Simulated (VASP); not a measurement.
# Sn5As3 (P4/mmm) in VASP: further runs, part 2 of 2

VASP 6.6.1.

**3. Single point, PBE**

This run uses another cell than the first one, of 24.43 Å³/atom.

The input, INCAR:

```
ALGO = Normal
EDIFF = 1E-6
ENCUT = 500
GGA = PE
GGA_COMPAT = F
ISIF = 2
ISMEAR = 0
LASPH = T
LCHARG = F
LREAL = F
LWAVE = F
NBANDS = 52
NELM = 120
PREC = Accurate
SIGMA = 0.2
```

The input, KPOINTS:

```
k-points
0
Gamma
  4 4 2
```

The input, POSCAR:

```
Sn5As3
1.0
    5.0919268282      0.0000000000      0.0000000000
    0.0000000000      5.0919268282      0.0000000000
    0.0000000000      0.0000000000      7.5368415448
Sn As
5 3
Direct
    0.0000000000      0.5000000000      0.2746759475
    0.0000000000      0.5000000000      0.7253240525
    0.5000000000      0.0000000000      0.2746759475
    0.5000000000      0.0000000000      0.7253240525
    0.0000000000      0.0000000000      0.0000000000
    0.0000000000      0.0000000000      0.5000000000
    0.5000000000      0.5000000000      0.0000000000
    0.5000000000      0.5000000000      0.5000000000
```

Potentials or basis: VASP PAW PBE potentials, release 64 (Sn_d, As).

Run with:

```bash
cat potpaw_PBE.64/Sn_d/POTCAR potpaw_PBE.64/As/POTCAR > POTCAR
mpirun -np 1 vasp_std > vasp.out
```

OUTCAR:

```text
EDIFF = 1E-6
   ENCUT = 500
   GGA = PE
   ISIF = 2
   ISMEAR = 0
   LASPH = T
   LREAL = F
   NELM = 120
   PREC = Accurate

 ion  position               nearest neighbor table
   1  0.000  0.500  0.275-   6 3.06   8 3.06   6 3.06   8 3.06   5 3.28   7 3.28   7 3.28   5 3.28
                             2 3.40   3 3.60   3 3.60   3 3.60   3 3.60
   2  0.000  0.500  0.725-   6 3.06   8 3.06   6 3.06   8 3.06   5 3.28   7 3.28   7 3.28   5 3.28
                             1 3.40   4 3.60   4 3.60   4 3.60   4 3.60
   3  0.500  0.000  0.275-   6 3.06   8 3.06   8 3.06   6 3.06   7 3.28   7 3.28   5 3.28   5 3.28
                             4 3.40   1 3.60   1 3.60   1 3.60   1 3.60
   4  0.500  0.000  0.725-   6 3.06   8 3.06   8 3.06   6 3.06   7 3.28   7 3.28   5 3.28   5 3.28
                             3 3.40   2 3.60   2 3.60   2 3.60   2 3.60
   5  0.000  0.000  0.000-   1 3.28   2 3.28   3 3.28   4 3.28   1 3.28   2 3.28   3 3.28   4 3.28

   6  0.000  0.000  0.500-   1 3.06   2 3.06   3 3.06   4 3.06   1 3.06   2 3.06   3 3.06   4 3.06

   7  0.500  0.500  0.000-   1 3.28   2 3.28   3 3.28   4 3.28   3 3.28   4 3.28   1 3.28   2 3.28

   8  0.500  0.500  0.500-   1 3.06   2 3.06   3 3.06   4 3.06   3 3.06   4 3.06   1 3.06   2 3.06

  LATTYP: Found a simple tetragonal cell.
 ALAT       =     5.0919268282
 C/A-ratio  =     1.4801551159

  Lattice vectors:

 A1 = (   5.0919268282,   0.0000000000,   0.0000000000)
 A2 = (   0.0000000000,   5.0919268282,   0.0000000000)
 A3 = (   0.0000000000,   0.0000000000,   7.5368415448)

Analysis of symmetry for initial positions (statically):
=====================================================================
 Subroutine PRICEL returns:
 Original cell was already a primitive cell.

 Routine SETGRP: Setting up the symmetry group for a
 simple tetragonal supercell.

 Subroutine GETGRP returns: Found 16 space group operations
 (whereof 16 operations were pure point group operations)
 out of a pool of 16 trial point group operations.

The static configuration has the point symmetry D_4h.

Analysis of symmetry for dynamics (positions and initial velocities):
=====================================================================
 Subroutine PRICEL returns:
 Original cell was already a primitive cell.

 Routine SETGRP: Setting up the symmetry group for a
 simple tetragonal supercell.

 Subroutine GETGRP returns: Found 16 space group operations
 (whereof 16 operations were pure point group operations)
 out of a pool of 16 trial point group operations.

The dynamic configuration has the point symmetry D_4h.

 Subroutine INISYM returns: Found 16 space group operations
 (whereof 16 operations are pure point group operations),
 and found     1 'primitive' translations

----------------------------------------------------------------------------------------

                                     Primitive cell

  volume of cell :     195.4131

  direct lattice vectors                    reciprocal lattice vectors
     5.091926828  0.000000000  0.000000000     0.196389311  0.000000000  0.000000000
     0.000000000  5.091926828  0.000000000     0.000000000  0.196389311  0.000000000
     0.000000000  0.000000000  7.536841545     0.000000000  0.000000000  0.132681574
[... 61 lines left out ...]
  0.500000  0.000000  0.500000      2.000000
  0.250000  0.250000  0.500000      4.000000
  0.500000  0.250000  0.500000      4.000000
  0.500000  0.500000  0.500000      1.000000
   k-points           NKPTS =     12   k-points in BZ     NKDIM =     12   number of bands    NBANDS=     52
   number of dos      NEDOS =    301   number of ions     NIONS =      8
   total plane-waves  NPLWV =  89600
   dimension x,y,z NGX =    40 NGY =   40 NGZ =   56
   dimension x,y,z NGXF=    80 NGYF=   80 NGZF=  112
   ions per type =               5   3
   NGX,Y,Z   is equivalent  to a cutoff of  13.06, 13.06, 12.35 a.u.
   NGXF,Y,Z  is equivalent  to a cutoff of  26.12, 26.12, 24.70 a.u.
 SYSTEM =  unknown system
   PREC   = accura    normal or accurate (medium, high low for compatibility)
   ISTART =      0    job   : 0-new  1-cont  2-samecut
   ICHARG =      2    charge: 1-file 2-atom 10-const
   ISPIN  =      1    spin polarized calculation?
   LNONCOLLINEAR =      F non collinear calculations
   LSORBIT =      F    spin-orbit coupling
   LASPH  =      T    aspherical Exc in radial PAW
   ENCUT  =  500.0 eV  36.75 Ry    6.06 a.u.   9.28  9.28 13.74*2*pi/ulx,y,z
   NELM   =    120;   NELMIN=  2; NELMDL= -5     # of ELM steps
   EDIFF  = 0.1E-05   stopping-criterion for ELM
   LREAL  =      F    real-space projection
   EDIFFG = 0.1E-04   stopping-criterion for IOM
   NSW    =      0    number of steps for IOM
   IBRION =     -1    ionic relax: 0-MD 1-quasi-New 2-CG
   NFREE  =      0    steps in history (QN), initial steepest desc. (CG)
   ISIF   =      2    stress and relaxation
   ISYM   =      2    0-nonsym 1-usesym 2-fastsym
   POTIM  = 0.5000    time-step for ionic-motion
   TEBEG  =    0.0;   TEEND  =   0.0 temperature during run
   PSTRESS=    0.0 pullay stress
   NELECT =      85.0000    total number of electrons
   NUPDOWN=      -1.0000    fix difference up-down
   EMIN   =  10.00;   EMAX   =-10.00  energy-range for DOS
   EFERMI =   0.00;   METHOD = LEGACY
   ISMEAR =     0;   SIGMA  =   0.20  broadening in eV -4-tet -1-fermi 0-gaus
   EFERMI_NEDOS =   21; number of points for ismear=-14 and -15
   IALGO  =     38    algorithm
   IMIX   =      4    mixing-type and parameters
     AMIX     =   0.40;   BMIX     =  1.00
     AMIX_MAG =   1.60;   BMIX_MAG =  1.00
  volume/ion in A,a.u.               =      24.43       164.84
  Fermi-wavevector in a.u.,A,eV,Ry     =   1.240404  2.344024 20.933960  1.538603
  Thomas-Fermi vector in A             =   2.374846
   LORBIT       =      0    0 simple, 1 ext, 2 COOP (PROOUT), +10 PAW based schemes
   GGA     = PE    functional components
   LHFCALC =     F    Hartree Fock is set to
   AEXX    =    0.0000 exact exchange contribution
   IVDW    =     0    specifies the selected vdW correction
   LEPSILON=     F    determine dielectric tensor
   LRPA    =     F    only Hartree local field effects (RPA)
 non-spin polarized calculation
 Gauss-broadening in eV      SIGMA  =   0.20
  energy-cutoff  :      500.00
  volume of cell :      195.41
 maximum number of plane-waves:      4988
 NGX is ok and might be reduce to    40

 number of electron      85.0000048 magnetization

 Free energy of the ion-electron system (eV)
  ---------------------------------------------------
  ext. energy  EPLUGINS =         0.00000000
  ---------------------------------------------------
  free energy    TOTEN  =       -32.13751442 eV

  energy without entropy =      -32.05296376  energy(sigma->0) =      -32.09523909

 E-fermi :   7.4419     XC(G=0): -10.4196

 val. band max:        7.3557336507   @ k =   0.5000   0.0000   0.0000
 cond. band min:       7.4545875701   @ k =   0.5000   0.0000   0.0000
 fundamental gap:      0.0988539195
 Fermi energy:         7.4419028810

 k-point     1 :       0.0000    0.0000    0.0000
  band No.  band energies     occupation
      1     -14.3109      2.00000
      2     -14.3109      2.00000
      3     -14.2846      2.00000
      4     -14.2825      2.00000
      5     -14.2648      2.00000
      6     -14.2086      2.00000
[... 649 lines left out ...]
     51      11.2839      0.00000
     52      11.2849      0.00000

------------------------ aborting loop because EDIFF is reached ----------------------------------------

  FORCE on cell =-STRESS in cart. coord.  units (eV):
  Direction    XX          YY          ZZ          XY          YZ          ZX
  --------------------------------------------------------------------------------------
  -------------------------------------------------------------------------------------
  Total       -0.0945565     -0.0945565     -0.0382211      0.0000000      0.0000000     -0.0000000
  in kB       -0.7752616     -0.7752616     -0.3133715      0.0000000      0.0000000     -0.0000000
  external PRESSURE =      -0.6212983 kB  Pullay stress =       0.0000000 kB

 VOLUME and BASIS-vectors are now :
 -----------------------------------------------------------------------------
  energy-cutoff  :      500.00
  volume of cell :      195.41
      direct lattice vectors                 reciprocal lattice vectors
     5.091926828  0.000000000  0.000000000     0.196389311  0.000000000  0.000000000
     0.000000000  5.091926828  0.000000000     0.000000000  0.196389311  0.000000000
     0.000000000  0.000000000  7.536841545     0.000000000  0.000000000  0.132681574

 POSITION                                       TOTAL-FORCE (eV/Angst)
 -----------------------------------------------------------------------------------
      0.00000      2.54596      2.07019         0.000000      0.000000     -0.004143
      0.00000      2.54596      5.46665         0.000000      0.000000      0.004143
      2.54596      0.00000      2.07019         0.000000      0.000000     -0.004143
      2.54596      0.00000      5.46665        -0.000000     -0.000000      0.004143
      0.00000      0.00000      0.00000         0.000000      0.000000      0.000000
      0.00000      0.00000      3.76842         0.000000      0.000000      0.000000
      2.54596      2.54596      0.00000         0.000000      0.000000      0.000000
      2.54596      2.54596      3.76842         0.000000      0.000000      0.000000
 -----------------------------------------------------------------------------------
    total drift:                               -0.000000      0.000000      0.000000

  FREE ENERGIE OF THE ION-ELECTRON SYSTEM (eV)
  ---------------------------------------------------
  free  energy   TOTEN  =       -32.1375144208 eV

  energy  without entropy=      -32.0529637641  energy(sigma->0) =      -32.09523909
```

Wall time 2.4 min (1 thread of Intel Xeon 8481C, shared host); peak memory 0.32 GiB.

Results:

- Free energy: -32.1375 eV
- Pressure: -0.1 GPa
- Largest force: 0.004 eV/Å
- Band gap on the k mesh: zero (an odd number of electrons rules out a gap without spin polarisation)

Forces in eV/Å, atoms in the order of the input:
```
Sn   0.000  0.000 -0.004
Sn   0.000  0.000  0.004
Sn   0.000  0.000 -0.004
Sn   0.000  0.000  0.004
Sn   0.000  0.000  0.000
As   0.000  0.000  0.000
As   0.000  0.000  0.000
As   0.000  0.000  0.000
```

Levels at points of the mesh, in eV from the Fermi level:
```csv
k point,band 40,band 41,band 42,band 43,band 44,band 45,band 46,band 47
"(0.00, 0.00, 0.00)",-1.57,-1.57,-1.33,-1.20,-1.20,1.03,1.07,1.35
"(0.50, 0.00, 0.00)",-1.47,-0.64,-0.51,-0.09,0.01,0.18,0.55,0.97
"(0.50, 0.50, 0.00)",0.55,0.55,0.97,0.97,1.01,1.10,2.47,2.47
"(0.00, 0.00, 0.50)",-1.01,-1.01,-0.25,0.16,0.20,0.20,0.39,1.43
"(0.50, 0.00, 0.50)",-2.51,-1.99,-0.12,0.16,0.16,0.47,2.10,2.30
"(0.50, 0.50, 0.50)",-2.18,-2.18,0.59,0.59,2.21,2.21,2.80,3.25
```

Caveat: the k points lie up to 0.42 Å⁻¹ apart, too coarse for converged energies and pressures of a metal; spin-orbit coupling is left out, which moves the levels of the heavy elements.

The gap in the log of VASP goes by the Fermi energy; the results here count the filled bands.